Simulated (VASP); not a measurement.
# Be2C (Fm-3m) in VASP: further runs

Aim: see how the results for Be2C move with the level of theory and the settings. Levels: RPBE, BLYP, PBEsol. Tasks: single point.

Program: VASP 6.6.1. These are calculated values, not measurements. Logs are shortened: lines on timing, memory, paths and dates and some standing lists are left out, and cuts for length are marked.

### 1 The cell of the first run

It takes space group Fm-3m (No. 225, cubic). The conventional cell has a = 4.330 Å, b = 4.330 Å, c = 4.330 Å, α = 90.00°, β = 90.00°, γ = 90.00°. C (site symmetry m-3m) has 8 Be at 1.87 Å within 2.5 Å. Be (site symmetry -43m) has 4 C at 1.87 Å and 6 Be at 2.16 to 2.17 Å within 2.5 Å.

### 2 Single point, RPBE

Input file INCAR:

```
SYSTEM = Be2C
ALGO = Normal ; EDIFF = 1E-6
ENCUT = 600 ; GGA = RP
GGA_COMPAT = .False. ; ISIF = 2
ISMEAR = 0 ; LASPH = .True.
LCHARG = .False. ; LREAL = .False.
LWAVE = .False. ; NBANDS = 11
NELM = 120 ; PREC = Accurate
SIGMA = 0.05
```

Input file KPOINTS:

```
k-points
0
Gamma
  11 11 11
  0 0 0
```

Input file POSCAR:

```
Be2C
1.0
    0.0000000000      2.1650000000      2.1650000000
    2.1650000000      0.0000000000      2.1650000000
    2.1650000000      2.1650000000      0.0000000000
C Be
1 2
Direct
    0.0000000000      0.0000000000      0.0000000000
    0.7500000000      0.7500000000      0.7500000000
    0.2500000000      0.2500000000      0.2500000000
```

Potentials or basis: VASP PAW PBE potentials, release 64 (C, Be).

Run with:

```
> cat potpaw_PBE.64/C/POTCAR potpaw_PBE.64/Be/POTCAR > POTCAR
> mpirun -np 1 vasp_std > vasp.out
```

OUTCAR:

```text
SYSTEM = Be2C
   EDIFF = 1E-6
   ENCUT = 600
   GGA = RP
   ISIF = 2
   ISMEAR = 0
   LASPH = .True.
   LREAL = .False.
   NELM = 120
   PREC = Accurate

 ion  position               nearest neighbor table
   1  0.000  0.000  0.000-   2 1.87   2 1.87   2 1.87   2 1.87   3 1.87   3 1.87   3 1.87   3 1.87

   2  0.750  0.750  0.750-   1 1.87   1 1.87   1 1.87   1 1.87   3 2.17   3 2.17   3 2.17   3 2.17
                             3 2.17   3 2.17
   3  0.250  0.250  0.250-   1 1.87   1 1.87   1 1.87   1 1.87   2 2.17   2 2.17   2 2.17   2 2.17
                             2 2.17   2 2.17

  LATTYP: Found a face centered cubic cell.
 ALAT       =     4.3300000000

  Lattice vectors:

 A1 = (   0.0000000000,   2.1650000000,   2.1650000000)
 A2 = (   2.1650000000,   0.0000000000,   2.1650000000)
 A3 = (   2.1650000000,   2.1650000000,   0.0000000000)

Analysis of symmetry for initial positions (statically):
=====================================================================
 Subroutine PRICEL returns:
 Original cell was already a primitive cell.

 Routine SETGRP: Setting up the symmetry group for a
 face centered cubic supercell.

 Subroutine GETGRP returns: Found 48 space group operations
 (whereof 48 operations were pure point group operations)
 out of a pool of 48 trial point group operations.

The static configuration has the point symmetry O_h .

Analysis of symmetry for dynamics (positions and initial velocities):
=====================================================================
 Subroutine PRICEL returns:
 Original cell was already a primitive cell.

 Routine SETGRP: Setting up the symmetry group for a
 face centered cubic supercell.

 Subroutine GETGRP returns: Found 48 space group operations
 (whereof 48 operations were pure point group operations)
 out of a pool of 48 trial point group operations.

The dynamic configuration has the point symmetry O_h .

 Subroutine INISYM returns: Found 48 space group operations
 (whereof 48 operations are pure point group operations),
 and found     1 'primitive' translations

----------------------------------------------------------------------------------------

                                     Primitive cell

  volume of cell :      20.2957

  direct lattice vectors                    reciprocal lattice vectors
     0.000000000  2.165000000  2.165000000    -0.230946882  0.230946882  0.230946882
     2.165000000  0.000000000  2.165000000     0.230946882 -0.230946882  0.230946882
     2.165000000  2.165000000  0.000000000     0.230946882  0.230946882 -0.230946882

  length of vectors
     3.061772363  3.061772363  3.061772363     0.400011734  0.400011734  0.400011734

  position of ions in fractional coordinates (direct lattice)
     0.000000000  0.000000000  0.000000000
     0.750000000  0.750000000  0.750000000
     0.250000000  0.250000000  0.250000000

  ion indices of the primitive-cell ions
   primitive index   ion index
                 1           1
                 2           2
                 3           3

----------------------------------------------------------------------------------------

 KPOINTS: k-points

Automatic generation of k-mesh.
 Grid dimensions read from file:
 generate k-points for:   11   11   11

 Generating k-lattice:

  Cartesian coordinates                     Fractional coordinates (reciprocal lattice)
    -0.020995171  0.020995171  0.020995171     0.090909091  0.000000000  0.000000000
     0.020995171 -0.020995171  0.020995171     0.000000000  0.090909091  0.000000000
     0.020995171  0.020995171 -0.020995171     0.000000000  0.000000000  0.090909091

  Length of vectors
     0.036364703  0.036364703  0.036364703

  Shift w.r.t. Gamma in fractional coordinates (k-lattice)
     0.000000000  0.000000000  0.000000000

 Subroutine IBZKPT returns following result:
 ===========================================

 Found     56 irreducible k-points:

 Following reciprocal coordinates:
            Coordinates               Weight
  0.000000  0.000000  0.000000      1.000000
  0.090909  0.000000  0.000000      8.000000
  0.181818  0.000000  0.000000      8.000000
  0.272727  0.000000  0.000000      8.000000
  0.363636  0.000000  0.000000      8.000000
  0.454545  0.000000  0.000000      8.000000
[... 16 lines left out ...]
 -0.272727  0.181818  0.000000     24.000000
 -0.181818  0.181818  0.000000     12.000000
 [... further k-points ...]
   k-points           NKPTS =     56   k-points in BZ     NKDIM =     56   number of bands    NBANDS=     11
   number of dos      NEDOS =    301   number of ions     NIONS =      3
   total plane-waves  NPLWV =  13824
   dimension x,y,z NGX =    24 NGY =   24 NGZ =   24
   dimension x,y,z NGXF=    48 NGYF=   48 NGZF=   48
   ions per type =               1   2
   NGX,Y,Z   is equivalent  to a cutoff of  13.03, 13.03, 13.03 a.u.
   NGXF,Y,Z  is equivalent  to a cutoff of  26.06, 26.06, 26.06 a.u.
 SYSTEM =  Be2C
   PREC   = accura    normal or accurate (medium, high low for compatibility)
   ISTART =      0    job   : 0-new  1-cont  2-samecut
   ICHARG =      2    charge: 1-file 2-atom 10-const
   ISPIN  =      1    spin polarized calculation?
   LNONCOLLINEAR =      F non collinear calculations
   LSORBIT =      F    spin-orbit coupling
   LASPH  =      T    aspherical Exc in radial PAW
   ENCUT  =  600.0 eV  44.10 Ry    6.64 a.u.   6.12  6.12  6.12*2*pi/ulx,y,z
   NELM   =    120;   NELMIN=  2; NELMDL= -5     # of ELM steps
   EDIFF  = 0.1E-05   stopping-criterion for ELM
   LREAL  =      F    real-space projection
   EDIFFG = 0.1E-04   stopping-criterion for IOM
   NSW    =      0    number of steps for IOM
   IBRION =     -1    ionic relax: 0-MD 1-quasi-New 2-CG
   NFREE  =      0    steps in history (QN), initial steepest desc. (CG)
   ISIF   =      2    stress and relaxation
   ISYM   =      2    0-nonsym 1-usesym 2-fastsym
   POTIM  = 0.5000    time-step for ionic-motion
   TEBEG  =    0.0;   TEEND  =   0.0 temperature during run
   PSTRESS=    0.0 pullay stress
   NELECT =       8.0000    total number of electrons
   NUPDOWN=      -1.0000    fix difference up-down
   EMIN   =  10.00;   EMAX   =-10.00  energy-range for DOS
   EFERMI =   0.00;   METHOD = LEGACY
   ISMEAR =     0;   SIGMA  =   0.05  broadening in eV -4-tet -1-fermi 0-gaus
   EFERMI_NEDOS =   21; number of points for ismear=-14 and -15
   IALGO  =     38    algorithm
   IMIX   =      4    mixing-type and parameters
     AMIX     =   0.40;   BMIX     =  1.00
     AMIX_MAG =   1.60;   BMIX_MAG =  1.00
  volume/ion in A,a.u.               =       6.77        45.65
  Fermi-wavevector in a.u.,A,eV,Ry     =   1.200338  2.268310 19.603432  1.440812
  Thomas-Fermi vector in A             =   2.336177
   LORBIT       =      0    0 simple, 1 ext, 2 COOP (PROOUT), +10 PAW based schemes
   GGA     = RP    functional components
   LHFCALC =     F    Hartree Fock is set to
   AEXX    =    0.0000 exact exchange contribution
   IVDW    =     0    specifies the selected vdW correction
   LEPSILON=     F    determine dielectric tensor
   LRPA    =     F    only Hartree local field effects (RPA)
 non-spin polarized calculation
 Gauss-broadening in eV      SIGMA  =   0.05
  energy-cutoff  :      600.00
  volume of cell :       20.30
 maximum number of plane-waves:       690
   NGX = 13   NGY = 13   NGZ = 13

 number of electron       8.0000000 magnetization

 Free energy of the ion-electron system (eV)
  ---------------------------------------------------
  ext. energy  EPLUGINS =         0.00000000
  ---------------------------------------------------
  free energy    TOTEN  =       -16.44812262 eV

  energy without entropy =      -16.44812262  energy(sigma->0) =      -16.44812262

 E-fermi :   8.1198     XC(G=0): -11.4148

 val. band max:        7.8230133522   @ k =   0.0000   0.0000   0.0000
 cond. band min:       9.0605197791   @ k =   0.4545   0.4545   0.0000
 fundamental gap:      1.2375064269
 Fermi energy:         8.1198458700

 k-point     1 :       0.0000    0.0000    0.0000
  band No.  band energies     occupation
      1      -7.2732      2.00000
      2       7.8230      2.00000
      3       7.8230      2.00000
      4       7.8230      2.00000
      5      12.0106      0.00000
      6      12.0106      0.00000
      7      12.0106      0.00000
      8      14.5435      0.00000
      9      21.0592      0.00000
     10      21.0592      0.00000
     11      21.0592      0.00000

 k-point     2 :       0.0909    0.0000    0.0000
  band No.  band energies     occupation
      1      -7.1409      2.00000
      2       6.6911      2.00000
      3       7.5682      2.00000
      4       7.5682      2.00000
      5      12.3848      0.00000
      6      12.3848      0.00000
      7      12.7228      0.00000
      8      14.8737      0.00000
      9      20.1020      0.00000
     10      20.1020      0.00000
     11      21.3677      0.00000

 k-point     3 :       0.1818    0.0000    0.0000
  band No.  band energies     occupation
      1      -6.7478      2.00000
      2       4.5995      2.00000
      3       7.0470      2.00000
      4       7.0470      2.00000
      5      13.0837      0.00000
      6      13.0837      0.00000
      7      13.5632      0.00000
      8      15.7758      0.00000
      9      19.1147      0.00000
     10      19.1147      0.00000
     11      22.2479      0.00000

 k-point     4 :       0.2727    0.0000    0.0000
  band No.  band energies     occupation
      1      -6.1125      2.00000
      2       2.4684      2.00000
      3       6.5528      2.00000
      4       6.5528      2.00000
      5      13.3654      0.00000
      6      13.3654      0.00000
      7      14.1169      0.00000
      8      16.6907      0.00000
      9      19.3113      0.00000
     10      19.3113      0.00000
     11      23.3930      0.00000

 k-point     5 :       0.3636    0.0000    0.0000
  band No.  band energies     occupation
      1      -5.2968      2.00000
      2       0.5925      2.00000
      3       6.2021      2.00000
      4       6.2021      2.00000
      5      13.1432      0.00000
      6      13.1432      0.00000
      7      14.5309      0.00000
      8      17.3157      0.00000
      9      20.6477      0.00000
     10      20.6477      0.00000
     11      24.3216      0.00000
[... 211 lines left out ...]
 k-point    21 :      -0.4545    0.1818    0.0000
  band No.  band energies     occupation
      1      -4.0928      2.00000
      2      -0.3998      2.00000
      3       4.1152      2.00000
      4       4.9850      2.00000
      5      12.2982      0.00000
      6      15.0645      0.00000
      7      16.4560      0.00000
      8      18.2339      0.00000
      9      20.7745      0.00000
     10      21.7315      0.00000
     11      25.0003      0.00000

 k-point    22 :      -0.3636    0.1818    0.0000
  band No.  band energies     occupation
      1      -4.3907      2.00000
      2       0.0481      2.00000
      3       3.8155      2.00000
      4       5.4697      2.00000
      5      12.7314      0.00000
      6      14.8258      0.00000
      7      16.2482      0.00000
      8      18.5348      0.00000
      9      19.4654      0.00000
     10      21.6710      0.00000
     11      24.8397      0.00000

 k-point    23 :      -0.2727    0.1818    0.0000
  band No.  band energies     occupation
      1      -5.1664      2.00000
      2       1.4122      2.00000
      3       3.8190      2.00000
      4       6.1287      2.00000
      5      13.3024      0.00000
      6      14.6773      0.00000
      7      15.8667      0.00000
      8      17.3369      0.00000
      9      17.4772      0.00000
     10      23.1123      0.00000
     11      24.6081      0.00000

 k-point    24 :      -0.1818    0.1818    0.0000
  band No.  band energies     occupation
      1      -5.9051      2.00000
      2       2.9150      2.00000
      3       4.3399      2.00000
      4       6.8153      2.00000
      5      13.7666      0.00000
      6      14.0158      0.00000
      7      15.5026      0.00000
      8      15.9243      0.00000
      9      16.8279      0.00000
     10      22.7756      0.00000
     11      23.9344      0.00000

 [... further k-points ...]

------------------------ aborting loop because EDIFF is reached ----------------------------------------

  FORCE on cell =-STRESS in cart. coord.  units (eV):
  Direction    XX          YY          ZZ          XY          YZ          ZX
  --------------------------------------------------------------------------------------
  -------------------------------------------------------------------------------------
  Total        0.5155486      0.5155486      0.5155486      0.0000000      0.0000000     -0.0000000
  in kB       40.6983249     40.6983249     40.6983249      0.0000000      0.0000000     -0.0000000
  external PRESSURE =      40.6983249 kB  Pullay stress =       0.0000000 kB

 VOLUME and BASIS-vectors are now :
 -----------------------------------------------------------------------------
  energy-cutoff  :      600.00
  volume of cell :       20.30
      direct lattice vectors                 reciprocal lattice vectors
     0.000000000  2.165000000  2.165000000    -0.230946882  0.230946882  0.230946882
     2.165000000  0.000000000  2.165000000     0.230946882 -0.230946882  0.230946882
     2.165000000  2.165000000  0.000000000     0.230946882  0.230946882 -0.230946882

 POSITION                                       TOTAL-FORCE (eV/Angst)
 -----------------------------------------------------------------------------------
      0.00000      0.00000      0.00000        -0.000000     -0.000000     -0.000000
      3.24750      3.24750      3.24750         0.000000      0.000000      0.000000
      1.08250      1.08250      1.08250        -0.000000     -0.000000     -0.000000
 -----------------------------------------------------------------------------------
    total drift:                               -0.000000      0.000000      0.000000

  FREE ENERGIE OF THE ION-ELECTRON SYSTEM (eV)
  ---------------------------------------------------
  free  energy   TOTEN  =       -16.4481226221 eV

  energy  without entropy=      -16.4481226221  energy(sigma->0) =      -16.44812262
```

Wall time 9.9 s (1 thread of AMD EPYC 7R13 (Zen 3), shared host); peak memory 0.11 GiB.

Results:

```
Free energy            : -16.4481 eV
Pressure               : 4.1 GPa
Band gap on the k mesh : 1.24 eV (least direct gap 4.19 eV)
```

Caveat: the cell stands under pressure; the PAW data sets were made with another functional, which shifts forces and pressure a little; an odd mesh through Γ misses points on the zone boundary, where band edges can lie.

### 3 Single point, BLYP

Input file INCAR:

```
AGGAC = 1.0 ; AGGAX = 1.0
ALDAC = 0.0 ; ALDAX = 1.0
ALGO = Normal ; EDIFF = 1E-6
ENCUT = 600 ; GGA = B5
GGA_COMPAT = False ; ISIF = 2
ISMEAR = -1 ; LASPH = True
LCHARG = False ; LREAL = False
LWAVE = False ; NBANDS = 11
NELM = 120 ; PREC = Accurate
SIGMA = 0.1
```

Input file KPOINTS:

```
k-points
0
Gamma
  11 11 11
```

POSCAR is that of step 2.

Potentials or basis: VASP PAW PBE potentials, release 64 (C, Be).

Run with:

```
> cat potpaw_PBE.64/C/POTCAR potpaw_PBE.64/Be/POTCAR > POTCAR
> mpirun -np 1 vasp_std > vasp.out
```

Wall time 15 s (1 thread of AMD EPYC 7R13 (Zen 3), shared host); peak memory 0.11 GiB.

Results (log left out):

```yaml
Free_energy: -15.8959 eV
Pressure: 1.9 GPa
Band_gap_on_the_k_mesh: 1.70 eV (least direct gap 4.25 eV)
```

Levels at points of the mesh, in eV from the valence-band top:
```
           k point  band 2  band 3  band 4  band 5  band 6  band 7
(0.00, 0.00, 0.00)    0.00    0.00    0.00    4.25    4.25    4.25
```

Caveat: the PAW data sets were made with another functional, which shifts forces and pressure a little; an odd mesh through Γ misses points on the zone boundary, where band edges can lie.

### 4 Single point, PBEsol

Input file INCAR:

```
ALGO     = Normal         # electronic algorithm
EDIFF    = 1E-6           # SCF threshold, eV
ENCUT    = 600            # plane-wave cutoff, eV
GGA      = PS             # functional
GGA_COMPAT= False        
ISIF     = 2              # what is computed and relaxed
ISMEAR   = 0              # smearing method
LASPH    = True           # aspherical terms in the spheres
LCHARG   = True           # write CHGCAR
LELF     = True           # ELF
LREAL    = False          # projectors in reciprocal space
LVHAR    = True         
LWAVE    = False          # write WAVECAR
NBANDS   = 11             # bands
NELM     = 120            # most SCF steps
PREC     = Accurate       # precision mode
SIGMA    = 0.02           # smearing width, eV
```

KPOINTS is that of step 3.

POSCAR is that of step 3.

Run with:

```
> cat potpaw_PBE.64/C/POTCAR potpaw_PBE.64/Be/POTCAR > POTCAR
> mpirun -np 1 vasp_std > vasp.out
```

Wall time 9.4 s (1 thread of AMD EPYC 7R13 (Zen 3), shared host); peak memory 0.11 GiB.

Results (log left out):

```yaml
Free_energy: -18.4118 eV
Pressure: -2.1 GPa
Band_gap_on_the_k_mesh: 1.16 eV (least direct gap 4.08 eV)
```

Levels at points of the mesh, in eV from the valence-band top:
```
           k point  band 1  band 2  band 3  band 4  band 5  band 6  band 7  band 8
(0.00, 0.00, 0.00)  -15.03    0.00    0.00    0.00    4.08    4.08    4.08    6.70
```

Caveat: the PAW data sets were made with another functional, which shifts forces and pressure a little; an odd mesh through Γ misses points on the zone boundary, where band edges can lie. As with any semilocal functional, this PBEsol gap is likely too small.

### 5 Summary

| level | smearing | gap on the mesh (eV) | pressure (GPa) |
| --- | --- | --- | --- |
| RPBE | gaussian 0.05 eV | 1.24 | 4.1 |
| BLYP | fermi-dirac 0.1 eV | 1.70 | 1.9 |
| PBEsol | gaussian 0.02 eV | 1.16 | -2.1 |

Alike in all rows: task single point; potentials or basis VASP PAW PBE potentials, release 64 (C, Be); no spin polarisation; cell as given; k mesh 11 × 11 × 11; cutoff (eV) 600.

On the cell as given the gap runs from 1.16 eV (PBEsol) to 1.70 eV (BLYP). The pressure there spans -2.1 GPa (PBEsol) to 4.1 GPa (RPBE); a positive pressure means that this level wants a larger cell, a negative one a smaller.

Caveats: the PAW data sets were made with another functional, which shifts forces and pressure a little; an odd mesh through Γ misses points on the zone boundary, where band edges can lie; the cell stands under pressure (at least some runs).

Total energies depend on the potentials used, so only differences within one code and one set of settings carry meaning.
